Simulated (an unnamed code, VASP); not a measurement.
**Two plane-wave programs on Te2Mo**

```
Te Mo
1.0
     3.49420    0.00000    0.00000
    -1.74710    3.02606    0.00000
     0.00000    0.00000   14.00943
Te Mo
4 2
Cartesian
  0.0000 2.0174 8.7019
  1.7471 1.0087 1.6972
  0.0000 2.0174 12.3122
  1.7471 1.0087 5.3075
  0.0000 2.0174 3.5024
  1.7471 1.0087 10.5071
```

Alike in both runs: functional PBEsol; k mesh 8 × 8 × 2; occupations fermi-dirac, width 0.05 eV; no spin polarisation.

The unnamed code relaxed the structure, and its values are those at the end. VASP's run is a single point on that final structure, the one shown.

```csv
,VASP,unnamed code
version,VASP 6.6.1,unnamed code
potentials or method,"VASP PAW PBE potentials, release 64 (Te, Mo_sv)","PAW with the unnamed code's default frozen-core files, scalar-relativistic"
plane-wave cutoff (eV),520,420
valence electrons in the cell,52,92
```

The unnamed code gave:

| Property | Result |
| --- | --- |
| pressure (GPa) | 0.0 |
| rms of the force components (eV/Å) | 0.000 |

Which values does VASP return?

Pressure (GPa): 0.1; rms of the force components (eV/Å): 0.014.

VASP's potentials were made for PBE, not for PBEsol. VASP's potentials hold 52 valence electrons a cell and the unnamed code's 92, so a difference there can come from the potentials and not from the codes.

Neither program's run includes spin-orbit coupling.

Run times:

|  | unnamed code | VASP |
| --- | --- | --- |
| wall time | 22 s | not given |
| run on | 2 threads | 1 core |
| processor | Arm Neoverse V1 | Intel Xeon Platinum 8259CL (Skylake/Cascade Lake) |
| launch command | `dft run input.yaml --threads 2 --pin off --max-ram 6144MiB --backend cpu --events-out ev --progress --plain --runs-dir out` | `mpirun -np 1 vasp_std > vasp.out` |

Each time is that of a single run on a shared host, so it is rough. The unnamed code's time covers its whole relaxation, of 5 steps. The unnamed code was a development build.
